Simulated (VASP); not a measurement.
# Fe (P6/mmm) in VASP: single point with PBEsol

Aim: the single point of Fe with PBEsol.

All numbers are computed with VASP 6.6.1; they aren't measurements. Logs are shortened: lines on timing, memory, paths and dates and some standing lists are left out, and cuts for length are marked.

**1. The cell of the first run**

It takes space group P6/mmm (No. 191, hexagonal). Conventional cell: a = 3.651 Å, b = 3.651 Å, c = 2.293 Å, α = 90.00°, β = 90.00°, γ = 120.00°. Fe (site symmetry 6/mmm) has 14 Fe at 2.29 to 2.40 Å within 3.0 Å. Within 2.8 Å of Fe (site symmetry -6m2) lie 11 Fe at 2.11 to 2.40 Å.

This isn't the form of Fe at room conditions, which is bcc.

**2. Single point, PBEsol (8.82 Å³/atom)**

File INCAR:

```
SYSTEM = Fe
PREC = Accurate
ENCUT = 690
EDIFF = 1E-6
ISMEAR = -1
SIGMA = 0.1
LREAL = .False.
LASPH = .True.
NELM = 120
ALGO = Normal
ISIF = 2
LWAVE = .False.
LCHARG = .True.
GGA = PS
LELF = .True.
LVHAR = .True.
NBANDS = 31
GGA_COMPAT = .False.
```

File KPOINTS:

```
Automatic mesh
0
Gamma
  11 11 15
  0 0 0
```

File POSCAR:

```
Fe
1.0
    3.6505783541      0.0000000000      0.0000000000
   -1.8252891770      3.1614935931      0.0000000000
    0.0000000000      0.0000000000      2.2931724988
Fe
3
Direct
    1.0000000000      1.0000000000      0.0000000000
    0.3333333333      0.6666666667      0.5000000000
    0.6666666667      0.3333333333      0.5000000000
```

Potentials or basis: VASP PAW PBE potentials, release 64 (Fe_sv).

Command:

```bash
$ cat potpaw_PBE.64/Fe_sv/POTCAR > POTCAR
$ mpirun -np 1 vasp_std > vasp.out
```

OUTCAR:

```text
SYSTEM = Fe
   PREC = Accurate
   ENCUT = 690
   EDIFF = 1E-6
   ISMEAR = -1
   LREAL = .False.
   LASPH = .True.
   NELM = 120
   ISIF = 2
   GGA = PS

 ion  position               nearest neighbor table
   1  0.000  0.000  0.000-   2 2.40   3 2.40   2 2.40   3 2.40   2 2.40   2 2.40   3 2.40   3 2.40
                             3 2.40   3 2.40   2 2.40   2 2.40
   2  0.333  0.667  0.500-   3 2.11   3 2.11   3 2.11   1 2.40   1 2.40   1 2.40   1 2.40   1 2.40
                             1 2.40
   3  0.667  0.333  0.500-   2 2.11   2 2.11   2 2.11   1 2.40   1 2.40   1 2.40   1 2.40   1 2.40
                             1 2.40

  LATTYP: Found a hexagonal cell.
 ALAT       =     3.6505783541
 C/A-ratio  =     0.6281669030

  Lattice vectors:

 A1 = (   3.6505783541,   0.0000000000,   0.0000000000)
 A2 = (  -1.8252891770,   3.1614935931,   0.0000000000)
 A3 = (   0.0000000000,   0.0000000000,   2.2931724988)

Analysis of symmetry for initial positions (statically):
=====================================================================
 Subroutine PRICEL returns:
 Original cell was already a primitive cell.

 Routine SETGRP: Setting up the symmetry group for a
 hexagonal supercell.

 Subroutine GETGRP returns: Found 24 space group operations
 (whereof 24 operations were pure point group operations)
 out of a pool of 24 trial point group operations.

The static configuration has the point symmetry D_6h.

Analysis of symmetry for dynamics (positions and initial velocities):
=====================================================================
 Subroutine PRICEL returns:
 Original cell was already a primitive cell.

 Routine SETGRP: Setting up the symmetry group for a
 hexagonal supercell.

 Subroutine GETGRP returns: Found 24 space group operations
 (whereof 24 operations were pure point group operations)
 out of a pool of 24 trial point group operations.

The dynamic configuration has the point symmetry D_6h.

 Subroutine INISYM returns: Found 24 space group operations
 (whereof 24 operations are pure point group operations),
 and found     1 'primitive' translations

----------------------------------------------------------------------------------------

                                     Primitive cell

  volume of cell :      26.4661

  direct lattice vectors                    reciprocal lattice vectors
     3.650578354  0.000000000  0.000000000     0.273929198  0.158153096  0.000000000
    -1.825289177  3.161493593  0.000000000     0.000000000  0.316306192  0.000000000
     0.000000000  0.000000000  2.293172499     0.000000000  0.000000000  0.436077094

  length of vectors
     3.650578354  3.650578354  2.293172499     0.316306192  0.316306192  0.436077094

  position of ions in fractional coordinates (direct lattice)
     0.000000000  0.000000000  0.000000000
     0.333333333  0.666666667  0.500000000
     0.666666667  0.333333333  0.500000000

  ion indices of the primitive-cell ions
   primitive index   ion index
                 1           1
                 2           2
                 3           3

----------------------------------------------------------------------------------------

 KPOINTS: Automatic mesh

Automatic generation of k-mesh.
 Grid dimensions read from file:
 generate k-points for:   11   11   15

 Generating k-lattice:

  Cartesian coordinates                     Fractional coordinates (reciprocal lattice)
     0.024902654  0.014377554  0.000000000     0.090909091  0.000000000  0.000000000
     0.000000000  0.028755108  0.000000000     0.000000000  0.090909091  0.000000000
     0.000000000  0.000000000  0.029071806     0.000000000  0.000000000  0.066666667

  Length of vectors
     0.028755108  0.028755108  0.029071806

  Shift w.r.t. Gamma in fractional coordinates (k-lattice)
     0.000000000  0.000000000  0.000000000

 Subroutine IBZKPT returns following result:
 ===========================================

 Found    128 irreducible k-points:

 Following reciprocal coordinates:
            Coordinates               Weight
  0.000000  0.000000  0.000000      1.000000
  0.090909  0.000000  0.000000      6.000000
  0.181818 -0.000000  0.000000      6.000000
  0.272727  0.000000  0.000000      6.000000
  0.363636  0.000000  0.000000      6.000000
  0.454545  0.000000  0.000000      6.000000
[... 16 lines left out ...]
  0.090909  0.090909  0.066667     12.000000
  0.181818  0.090909  0.066667     24.000000
 [... further k-points ...]
   k-points           NKPTS =    128   k-points in BZ     NKDIM =    128   number of bands    NBANDS=     31
   number of dos      NEDOS =    301   number of ions     NIONS =      3
   total plane-waves  NPLWV =  20480
   dimension x,y,z NGX =    32 NGY =   32 NGZ =   20
   dimension x,y,z NGXF=    64 NGYF=   64 NGZF=   40
   ions per type =               3
   NGX,Y,Z   is equivalent  to a cutoff of  14.57, 14.57, 14.50 a.u.
   NGXF,Y,Z  is equivalent  to a cutoff of  29.15, 29.15, 29.00 a.u.
 SYSTEM =  Fe
   PREC   = accura    normal or accurate (medium, high low for compatibility)
   ISTART =      0    job   : 0-new  1-cont  2-samecut
   ICHARG =      2    charge: 1-file 2-atom 10-const
   ISPIN  =      1    spin polarized calculation?
   LNONCOLLINEAR =      F non collinear calculations
   LSORBIT =      F    spin-orbit coupling
   LASPH  =      T    aspherical Exc in radial PAW
   ENCUT  =  690.0 eV  50.71 Ry    7.12 a.u.   7.82  7.82  4.91*2*pi/ulx,y,z
   NELM   =    120;   NELMIN=  2; NELMDL= -5     # of ELM steps
   EDIFF  = 0.1E-05   stopping-criterion for ELM
   LREAL  =      F    real-space projection
   EDIFFG = 0.1E-04   stopping-criterion for IOM
   NSW    =      0    number of steps for IOM
   IBRION =     -1    ionic relax: 0-MD 1-quasi-New 2-CG
   NFREE  =      0    steps in history (QN), initial steepest desc. (CG)
   ISIF   =      2    stress and relaxation
   ISYM   =      2    0-nonsym 1-usesym 2-fastsym
   POTIM  = 0.5000    time-step for ionic-motion
   TEBEG  =    0.0;   TEEND  =   0.0 temperature during run
   PSTRESS=    0.0 pullay stress
   NELECT =      48.0000    total number of electrons
   NUPDOWN=      -1.0000    fix difference up-down
   EMIN   =  10.00;   EMAX   =-10.00  energy-range for DOS
   EFERMI =   0.00;   METHOD = LEGACY
   ISMEAR =    -1;   SIGMA  =   0.10  broadening in eV -4-tet -1-fermi 0-gaus
   EFERMI_NEDOS =   21; number of points for ismear=-14 and -15
   IALGO  =     38    algorithm
   IMIX   =      4    mixing-type and parameters
     AMIX     =   0.40;   BMIX     =  1.00
     AMIX_MAG =   1.60;   BMIX_MAG =  1.00
  volume/ion in A,a.u.               =       8.82        59.53
  Fermi-wavevector in a.u.,A,eV,Ry     =   1.996450  3.772743 54.230249  3.985811
  Thomas-Fermi vector in A             =   3.012889
   LORBIT       =      0    0 simple, 1 ext, 2 COOP (PROOUT), +10 PAW based schemes
   GGA     = PS    functional components
   LHFCALC =     F    Hartree Fock is set to
   AEXX    =    0.0000 exact exchange contribution
   IVDW    =     0    specifies the selected vdW correction
   LEPSILON=     F    determine dielectric tensor
   LRPA    =     F    only Hartree local field effects (RPA)
 non-spin polarized calculation
  energy-cutoff  :      690.00
  volume of cell :       26.47
 maximum number of plane-waves:      1102
 NGX is ok and might be reduce to    32
   NGX = 15   NGY = 15   NGZ =  9

 number of electron      47.9999978 magnetization

 Free energy of the ion-electron system (eV)
  ---------------------------------------------------
  ext. energy  EPLUGINS =         0.00000000
  ---------------------------------------------------
  free energy    TOTEN  =       -26.21126934 eV

  energy without entropy =      -26.07009909  energy(sigma->0) =      -26.14068421

 E-fermi :  16.7175     XC(G=0): -15.5800

 val. band max:       16.7151081393   @ k =   0.2727   0.0909   0.0000
 cond. band min:      16.7179795993   @ k =   0.1818   0.1818   0.2667
 fundamental gap:      0.0028714600
 Fermi energy:        16.7175132758

 k-point     1 :       0.0000    0.0000    0.0000
  band No.  band energies     occupation
      1     -70.6871      2.00000
      2     -70.3650      2.00000
      3     -70.3369      2.00000
      4     -37.1805      2.00000
      5     -37.1805      2.00000
      6     -36.7848      2.00000
[... 23 lines left out ...]
     30      25.8097      0.00000
     31      25.8416      0.00000

 k-point     2 :       0.0909    0.0000    0.0000
  band No.  band energies     occupation
      1     -70.6799      2.00000
      2     -70.3667      2.00000
      3     -70.3426      2.00000
      4     -37.2038      2.00000
      5     -37.1855      2.00000
      6     -36.7565      2.00000
[... 23 lines left out ...]
     30      24.1670      0.00000
     31      27.0024      0.00000

 k-point     3 :       0.1818   -0.0000    0.0000
  band No.  band energies     occupation
      1     -70.6591      2.00000
      2     -70.3722      2.00000
      3     -70.3586      2.00000
      4     -37.2557      2.00000
      5     -37.1843      2.00000
      6     -36.6898      2.00000
[... 23 lines left out ...]
     30      22.5853      0.00000
     31      27.2715      0.00000

 k-point     4 :       0.2727    0.0000    0.0000
  band No.  band energies     occupation
      1     -70.6270      2.00000
      2     -70.3908      2.00000
      3     -70.3729      2.00000
      4     -37.3103      2.00000
      5     -37.1540      2.00000
      6     -36.6116      2.00000
[... 635 lines left out ...]
     30      18.8997      0.00000
     31      27.3090      0.00000

 k-point    23 :       0.0909    0.0909    0.0667
  band No.  band energies     occupation
      1     -70.6610      2.00000
      2     -70.3678      2.00000
      3     -70.3504      2.00000
      4     -37.2315      2.00000
      5     -37.1863      2.00000
      6     -36.7004      2.00000
[... 23 lines left out ...]
     30      22.9131      0.00000
     31      27.9980      0.00000

 k-point    24 :       0.1818    0.0909    0.0667
  band No.  band energies     occupation
      1     -70.6348      2.00000
      2     -70.3760      2.00000
      3     -70.3691      2.00000
      4     -37.2756      2.00000
      5     -37.1753      2.00000
      6     -36.6296      2.00000
[... 23 lines left out ...]
     30      21.5876      0.00000
     31      27.9405      0.00000

 [... further k-points ...]

------------------------ aborting loop because EDIFF is reached ----------------------------------------

  FORCE on cell =-STRESS in cart. coord.  units (eV):
  Direction    XX          YY          ZZ          XY          YZ          ZX
  --------------------------------------------------------------------------------------
  -------------------------------------------------------------------------------------
  Total        8.5797431      8.5797431      7.6945316      0.0000000     -0.0000000      0.0000000
  in kB      519.3906896    519.3906896    465.8027664      0.0000000     -0.0000000      0.0000000
  external PRESSURE =     501.5280486 kB  Pullay stress =       0.0000000 kB

 VOLUME and BASIS-vectors are now :
 -----------------------------------------------------------------------------
  energy-cutoff  :      690.00
  volume of cell :       26.47
      direct lattice vectors                 reciprocal lattice vectors
     3.650578354  0.000000000  0.000000000     0.273929198  0.158153096  0.000000000
    -1.825289177  3.161493593  0.000000000     0.000000000  0.316306192  0.000000000
     0.000000000  0.000000000  2.293172499     0.000000000  0.000000000  0.436077094

 POSITION                                       TOTAL-FORCE (eV/Angst)
 -----------------------------------------------------------------------------------
      0.00000      0.00000      0.00000         0.000000      0.000000      0.000000
     -0.00000      2.10766      1.14659        -0.000000     -0.000000      0.000000
      1.82529      1.05383      1.14659         0.000000      0.000000      0.000000
 -----------------------------------------------------------------------------------
    total drift:                               -0.000000      0.000000     -0.000000

  FREE ENERGIE OF THE ION-ELECTRON SYSTEM (eV)
  ---------------------------------------------------
  free  energy   TOTEN  =       -26.2112693407 eV

  energy  without entropy=      -26.0700990872  energy(sigma->0) =      -26.14068421
```

It took 58 s on 1 thread of Intel Xeon 6975P-C (Granite Rapids), shared host; peak memory 0.23 GiB.

Results:

```
Free energy            : -26.2113 eV
Pressure               : 50.2 GPa
Band gap on the k mesh : zero (bands 24 and 25 overlap by 1.83 eV)
```

Stress tensor (GPa, compression positive):
```
51.94  0.00  0.00
 0.00 51.94  0.00
 0.00  0.00 46.58
```

Caveat: the stress differs along the axes, from 47 to 52 GPa; the PAW data sets were made with another functional, which shifts forces and pressure a little; the run has no spin polarisation. Spin polarisation is off, so any magnetic state and its effect on volume and gap are missing.
